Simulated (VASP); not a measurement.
# SiC (Fm-3m) in VASP: further runs, part 2 of 2

VASP 6.6.1.

### Step 5. Relaxation of cell and atoms, LDA, target pressure 250 GPa, at which the enthalpy is minimised

This run uses another cell than the first one, of 5.38 Å³/atom.

INCAR reads:

```
PREC = Accurate
ENCUT = 600
EDIFF = 1E-7
ISMEAR = 0
SIGMA = 0.01
LREAL = False
LASPH = True
NELM = 120
ALGO = Normal
ISIF = 3
LWAVE = False
LCHARG = False
GGA = CA
IBRION = 2
NSW = 70
EDIFFG = -0.004
PSTRESS = 2500.0
GGA_COMPAT = False
NELMIN = 4
```

KPOINTS reads:

```
Automatic mesh
0
Gamma
  16 16 16
```

POSCAR reads:

```
SiC
1.0
    0.0000000000      1.7525897087      1.7525897087
    1.7525897087      0.0000000000      1.7525897087
    1.7525897087      1.7525897087      0.0000000000
C Si
1 1
Direct
    0.0000000000      0.0000000000      0.0000000000
    0.5000000000      0.5000000000      0.5000000000
```

Potentials or basis: VASP PAW LDA potentials, release 64 (C, Si).

Command:

```sh
$ cat potpaw_LDA.64/C/POTCAR potpaw_LDA.64/Si/POTCAR > POTCAR
$ mpirun -np 1 vasp_std > vasp.out
```

OUTCAR:

```text
PREC = Accurate
   ENCUT = 600
   EDIFF = 1E-7
   ISMEAR = 0
   LREAL = False
   LASPH = True
   NELM = 120
   ISIF = 3
   GGA = CA
   IBRION = 2
   NSW = 70
   EDIFFG = -0.004
   PSTRESS = 2500.0
   NELMIN = 4

 ion  position               nearest neighbor table
   1  0.000  0.000  0.000-   2 1.75   2 1.75   2 1.75   2 1.75   2 1.75   2 1.75
   2  0.500  0.500  0.500-   1 1.75   1 1.75   1 1.75   1 1.75   1 1.75   1 1.75

  LATTYP: Found a face centered cubic cell.
 ALAT       =     3.5051794174

  Lattice vectors:

 A1 = (   0.0000000000,   1.7525897087,   1.7525897087)
 A2 = (   1.7525897087,   0.0000000000,   1.7525897087)
 A3 = (   1.7525897087,   1.7525897087,   0.0000000000)

Analysis of symmetry for initial positions (statically):
=====================================================================
 Subroutine PRICEL returns:
 Original cell was already a primitive cell.

 Routine SETGRP: Setting up the symmetry group for a
 face centered cubic supercell.

 Subroutine GETGRP returns: Found 48 space group operations
 (whereof 48 operations were pure point group operations)
 out of a pool of 48 trial point group operations.

The static configuration has the point symmetry O_h .
[... 167 lines left out ...]
  Direction    XX          YY          ZZ          XY          YZ          ZX
  --------------------------------------------------------------------------------------
  -------------------------------------------------------------------------------------
  Total       16.8654275     16.8654275     16.8654275     -0.0000000      0.0000000     -0.0000000
  in kB     2509.7887584   2509.7887584   2509.7887584     -0.0000000      0.0000000     -0.0000000
  external PRESSURE =       9.7887584 kB  Pullay stress =    2500.0000000 kB
[... 63 lines left out ...]
--------------------------------------- Ionic step        3  -------------------------------------------

 number of electron       7.9999999 magnetization

 Free energy of the ion-electron system (eV)
  ---------------------------------------------------
  ext. energy  EPLUGINS =         0.00000000
  ---------------------------------------------------
  free energy    TOTEN  =       -12.31982003 eV

  energy without entropy =      -12.31982003  energy(sigma->0) =      -12.31982003

 E-fermi :  20.3499     XC(G=0): -14.8489

 val. band max:       20.3015764745   @ k =   0.0000   0.0000   0.0000
 cond. band min:      20.4045676327   @ k =   0.5000   0.5000   0.0000
 fundamental gap:      0.1029911583
 Fermi energy:        20.3498918486

 k-point     1 :       0.0000    0.0000    0.0000
  band No.  band energies     occupation
      1      -3.7507      2.00000
      2      20.3016      2.00000
      3      20.3016      2.00000
      4      20.3016      2.00000
      5      29.2266      0.00000
      6      29.2266      0.00000
      7      29.2266      0.00000
      8      36.3589      0.00000
[... 243 lines left out ...]
 k-point    24 :      -0.0625    0.0625    0.0000
  band No.  band energies     occupation
      1      -3.4177      2.00000
      2      18.9350      2.00000
      3      19.2495      2.00000
      4      20.2148      2.00000
      5      28.8022      0.00000
      6      29.5971      0.00000
      7      30.5141      0.00000
      8      33.7314      0.00000

 [... further k-points ...]
[... 5 lines left out ...]
  --------------------------------------------------------------------------------------
  -------------------------------------------------------------------------------------
  Total       16.8144063     16.8144063     16.8144063     -0.0000000      0.0000000     -0.0000000
  in kB     2499.9665576   2499.9665576   2499.9665576     -0.0000000      0.0000000     -0.0000000
  external PRESSURE =      -0.0334424 kB  Pullay stress =    2500.0000000 kB
[... 21 lines left out ...]
  energy  without entropy=      -12.3198200344  energy(sigma->0) =      -12.31982003

  enthalpy is  TOTEN    =         4.4948111654 eV   P V=       16.8146311998

 reached required accuracy - stopping structural energy minimisation
```

OSZICAR:

```text
N       E                     dE             d eps       ncg     rms          rms(c)
DAV:   1     0.605156030762E+01    0.60516E+01   -0.54512E+03  2400   0.110E+03
DAV:   2    -0.146305678398E+02   -0.20682E+02   -0.19189E+02  3392   0.117E+02
DAV:   3    -0.147882391480E+02   -0.15767E+00   -0.15767E+00  2936   0.124E+01
[... 18 lines left out ...]
DAV:   1    -0.123198709009E+02    0.64508E-01   -0.30518E-03  3024   0.559E-01    0.996E-02
DAV:   2    -0.123198311338E+02    0.39767E-04   -0.69417E-05  2632   0.668E-02    0.556E-02
DAV:   3    -0.123198210028E+02    0.10131E-04   -0.19005E-05  3040   0.324E-02    0.128E-02
DAV:   4    -0.123198200558E+02    0.94693E-06   -0.10036E-06  2728   0.767E-03    0.225E-03
DAV:   5    -0.123198200344E+02    0.21475E-07   -0.16746E-08  1336   0.132E-03
   3 F= 0.44948112E+01 E0= 0.44948112E+01  d E =-.292425E-04
```

CONTCAR:

```text
SiC
   1.00000000000000
     0.0000000000000000    1.7531105694597393    1.7531105694597393
     1.7531105694597393   -0.0000000000000000    1.7531105694597393
     1.7531105694597393    1.7531105694597393   -0.0000000000000000
  C               Si
     1     1
Direct
     0.0000000000000000    0.0000000000000000    0.0000000000000000
     0.5000000000000000    0.5000000000000000    0.5000000000000000

  0.00000000E+00  0.00000000E+00  0.00000000E+00
  0.00000000E+00  0.00000000E+00  0.00000000E+00
```

It took 18 s on 1 thread of Intel Xeon Platinum 8259CL at 2.50GHz (Skylake/Cascade Lake), shared host; peak memory 0.12 GiB.

Results:

```yaml
Free_energy: -12.3198 eV
Relaxed_volume: 5.39 Å³/atom
Relaxed_cell: a = 2.479 Å, b = 2.479 Å, c = 2.479 Å, α = 60.00°, β = 60.00°, γ = 60.00°
Space_group_after_relaxing_to_0.1_Å: Fm-3m (No. 225)
Energy_change_on_relaxing_the_run_minimises_the_enthalpy: -7.5 meV/atom
Ionic_steps: 3
Pressure_after_relaxing: 250.0 GPa
Band_gap_on_the_k_mesh: 0.10 eV (least direct gap 6.33 eV)
```

Step by step:
```tsv
step	energy change (eV)	largest force (eV/Å)	pressure (GPa)	volume (Å³)
1	0.0000	0.0000	250.98	10.77
2	-0.0796	0.0000	245.77	10.82
3	-0.0150	0.0000	250.00	10.78
```

Final structure:
```cif
data_structure
_symmetry_space_group_name_H-M 'P 1'
_symmetry_Int_Tables_number 1
_cell_length_a 2.4793
_cell_length_b 2.4793
_cell_length_c 2.4793
_cell_angle_alpha 60.000
_cell_angle_beta 60.000
_cell_angle_gamma 60.000
_cell_volume 10.78
loop_
_atom_site_label
_atom_site_type_symbol
_atom_site_fract_x
_atom_site_fract_y
_atom_site_fract_z
_atom_site_occupancy
C1 C 0.00000 0.00000 0.00000 1
Si1 Si 0.50000 0.50000 0.50000 1
```

Levels at points of the mesh, in eV from the valence-band top:
```tsv
k point	band 2	band 3	band 4	band 5	band 6	band 7
(0.00, 0.00, 0.00)	0.00	0.00	0.00	8.93	8.93	8.93
(0.50, 0.00, 0.00)	-15.55	-2.53	-2.53	7.60	7.60	8.95
(0.50, 0.50, 0.00)	-13.81	-6.22	-6.22	0.10	2.67	21.35
```

Caveat: the cell is relaxed towards a set pressure, so the run minimises the enthalpy, not the energy; semilocal functionals underestimate gaps, and a narrow one can read as zero. A k mesh can miss the band edges.

### Step 6. Relaxation of cell and atoms, LDA, target pressure 187.5 GPa, at which the enthalpy is minimised

This run uses another cell than the first one, of 5.73 Å³/atom.

INCAR reads:

```
ALGO = Normal
EDIFF = 1E-7
EDIFFG = -0.004
ENCUT = 600
GGA = CA
GGA_COMPAT = False
IBRION = 2
ISIF = 3
ISMEAR = 0
LASPH = True
LCHARG = False
LREAL = False
LWAVE = False
NELM = 120
NELMIN = 4
NSW = 70
PREC = Accurate
PSTRESS = 1875.0
SIGMA = 0.02
```

KPOINTS reads:

```
k-points
0
Gamma
  16 16 16
```

POSCAR reads:

```
SiC
1.0
    0.0000000000      1.7891776428      1.7891776428
    1.7891776428      0.0000000000      1.7891776428
    1.7891776428      1.7891776428      0.0000000000
C Si
1 1
Direct
    0.0000000000      0.0000000000      0.0000000000
    0.5000000000      0.5000000000      0.5000000000
```

Potentials or basis: VASP PAW LDA potentials, release 64 (C, Si).

Command:

```sh
$ cat potpaw_LDA.64/C/POTCAR potpaw_LDA.64/Si/POTCAR > POTCAR
$ mpirun -np 1 vasp_std > vasp.out
```

Run time: 19 s. Hardware: 1 thread of Intel Xeon Platinum 8259CL at 2.50GHz (Skylake/Cascade Lake), shared host; peak memory 0.12 GiB.

It converged, with:

```
Free energy                                                : -13.2591 eV
Relaxed volume                                             : 5.73 Å³/atom
Relaxed cell                                               : a = 2.531 Å, b = 2.531 Å, c = 2.531 Å, α = 60.00°, β = 60.00°, γ = 60.00°
Space group after relaxing (to 0.1 Å)                      : Fm-3m (No. 225)
Energy change on relaxing (the run minimises the enthalpy) : -6.7 meV/atom
Ionic steps                                                : 3
Pressure after relaxing                                    : 187.5 GPa
Band gap on the k mesh                                     : 0.52 eV (least direct gap 6.44 eV)
```

Step by step:
```tsv
step	energy change (eV)	largest force (eV/Å)	pressure (GPa)	volume (Å³)
1	0.0000	0.0000	188.41	11.45
2	-0.0628	0.0000	184.12	11.51
3	-0.0134	0.0000	187.50	11.47
```

Final structure:
```
CELL_PARAMETERS angstrom
0.00000 1.78977 1.78977
1.78977 0.00000 1.78977
1.78977 1.78977 0.00000
ATOMIC_POSITIONS crystal
C 0.00000 0.00000 0.00000
Si 0.50000 0.50000 0.50000
```

Levels at points of the mesh, in eV from the valence-band top:
| k point | band 1 | band 2 | band 3 | band 4 | band 5 | band 6 | band 7 | band 8 |
| --- | --- | --- | --- | --- | --- | --- | --- | --- |
| (0.00, 0.00, 0.00) | -23.15 | 0.00 | 0.00 | 0.00 | 8.95 | 8.95 | 8.95 | 15.45 |
| (0.50, 0.00, 0.00) | -16.32 | -14.88 | -2.26 | -2.26 | 7.19 | 7.19 | 8.51 | 13.78 |
| (0.50, 0.50, 0.00) | -13.55 | -13.42 | -5.92 | -5.92 | 0.52 | 2.04 | 20.33 | 20.79 |

Caveat: the cell is relaxed towards a set pressure, so the run minimises the enthalpy, not the energy; semilocal functionals underestimate gaps, and a narrow one can read as zero. A k mesh can miss the band edges.

### Step 7. The runs side by side

| task | cell | k mesh | smearing | gap on the mesh (eV) | pressure (GPa) |
| --- | --- | --- | --- | --- | --- |
| single point | a = 2.748 Å, angles 60.0°, 2 atoms | 16 × 16 × 16 | gaussian 0.1 eV | none | 30.6 |
| relaxation of cell and atoms | relaxed to 125 GPa from a = 2.596 Å, angles 60.0°, 2 atoms | 12 × 12 × 12 | gaussian 0.02 eV | 1.00 | 125.0 |
| single point | a = 2.832 Å, angles 60.0°, 2 atoms | 16 × 16 × 16 | gaussian 0.1 eV | none | 0.6 |
| relaxation of cell and atoms | relaxed to 250 GPa from a = 2.479 Å, angles 60.0°, 2 atoms | 16 × 16 × 16 | gaussian 0.01 eV | 0.10 | 250.0 |
| relaxation of cell and atoms | relaxed to 187.5 GPa from a = 2.530 Å, angles 60.0°, 2 atoms | 16 × 16 × 16 | gaussian 0.02 eV | 0.52 | 187.5 |

Alike in all rows: level LDA; potentials or basis VASP PAW LDA potentials, release 64 (C, Si); no spin polarisation; cutoff (eV) 600.

Caveats: semilocal functionals underestimate gaps, and a narrow one can read as zero (at least some runs); the cell is relaxed towards a set pressure, so the run minimises the enthalpy, not the energy (at least some runs); the cell stands under pressure (at least some runs).

Absolute energies hang on the potentials; compare differences alone.

The gap in the log of VASP goes by the Fermi energy; the results here count the filled bands.